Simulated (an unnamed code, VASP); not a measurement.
**Al9H: VASP beside the unnamed code**

File INCAR:

```
PREC = Accurate
ENCUT = 520
EDIFF = 1E-7
ISMEAR = 0
SIGMA = 0.1
LREAL = F
LASPH = T
NELM = 100
ALGO = Normal
ISIF = 2
LWAVE = F
LCHARG = F
LDIPOL = T
IDIPOL = 3
DIPOL = 0.5 0.5 0.313
GGA = PE
NBANDS = 25
```

File KPOINTS:

```
Automatic mesh
0
Gamma
  9 3 1
```

Contents of POSCAR:

```
Al9H
1.0
    2.8543223330      0.0000000000      0.0000000000
   -1.4271611665      9.7033329366      0.0000000000
    0.0000000000      0.0000000000     21.7902708969
Al H
9 1
Direct
    0.5324485604      0.0648971207      0.1835681630
    0.6709687938      0.3419375876      0.2292758741
    0.2986728405      0.5973456810      0.2384174163
    0.9263768872      0.8527537744      0.2475589585
    0.0639738222      0.1277383808      0.2937147080
    0.1995905480      0.4042696935      0.3452583266
    0.8288544886      0.6597110299      0.3524478004
    0.4526361687      0.9111292155      0.3607640453
    0.5925232094      0.1814597089      0.4034034702
    1.0925232094      0.6814597089      0.4800431783
```

Input for the unnamed code:

```yaml
crystal:
  lattice:
    - [2.854322333, 0.0, 0.0]
    - [-1.4271611665, 9.7033329366, 0.0]
    - [0.0, 0.0, 21.7902708969]
  atoms:
    - { symbol: Al, position: [0.5324485604, 0.0648971207, 0.183568163] }
    - { symbol: Al, position: [0.6709687938, 0.3419375876, 0.2292758741] }
    - { symbol: Al, position: [0.2986728405, 0.597345681, 0.2384174163] }
    - { symbol: Al, position: [0.9263768872, 0.8527537744, 0.2475589585] }
    - { symbol: Al, position: [0.0639738222, 0.1277383808, 0.293714708] }
    - { symbol: Al, position: [0.199590548, 0.4042696935, 0.3452583266] }
    - { symbol: Al, position: [0.8288544886, 0.6597110299, 0.3524478004] }
    - { symbol: Al, position: [0.4526361687, 0.9111292155, 0.3607640453] }
    - { symbol: Al, position: [0.5925232094, 0.1814597089, 0.4034034702] }
    - { symbol: H, position: [1.0925232094, 0.6814597089, 0.4800431783] }
basis:
  ecutwfc: 420
kpoints:
  mp_grid: { grid: [9, 3, 1] }
hamiltonian:
  xc: pbe
scf:
  occupations: { method: gaussian, width: 0.1 }
output:
  forces: true
  eigenvalues: true
efield:
  axis: 3
  dipole_correction: true
  ramp_width: 0.04
```

Alike in both runs: task single point; functional PBE; k mesh 9 × 3 × 1; occupations gaussian, width 0.1 eV; no spin polarisation.

|  | VASP | unnamed code |
| --- | --- | --- |
| version | VASP 6.6.1 | unnamed code |
| potentials or method | VASP PAW PBE potentials, release 64 (Al, H) | scalar-relativistic, plane waves, PAW |
| plane-wave cutoff (eV) | 520 | 420 |
| valence electrons in the cell | 28 | 28 |

|  | VASP | unnamed code | unnamed code less VASP |
| --- | --- | --- | --- |
| gap on the k mesh at the Fermi level (eV) | none | none | - |
| rms of the force components (eV/Å) | 0.229 | 0.229 | +0.0002 |

Atom by atom the forces differ by 0.001 eV/Å (rms over components). A gap of «none» marks a metal or a gap that the smearing closes.

Run times:

- unnamed code: 9.9 s of wall time on 1 thread of an Intel Xeon 6975P-C (Granite Rapids), started by `dft run input.yaml --threads 1 --pin off --max-ram 3072MiB --backend cpu --events-out ev --progress --plain --runs-dir out`.

Each time is that of a single run on a host shared with other jobs, which can slow it. A run may also have computed things that aren't shown. The unnamed code was a development build. These times show the scale of the cost.
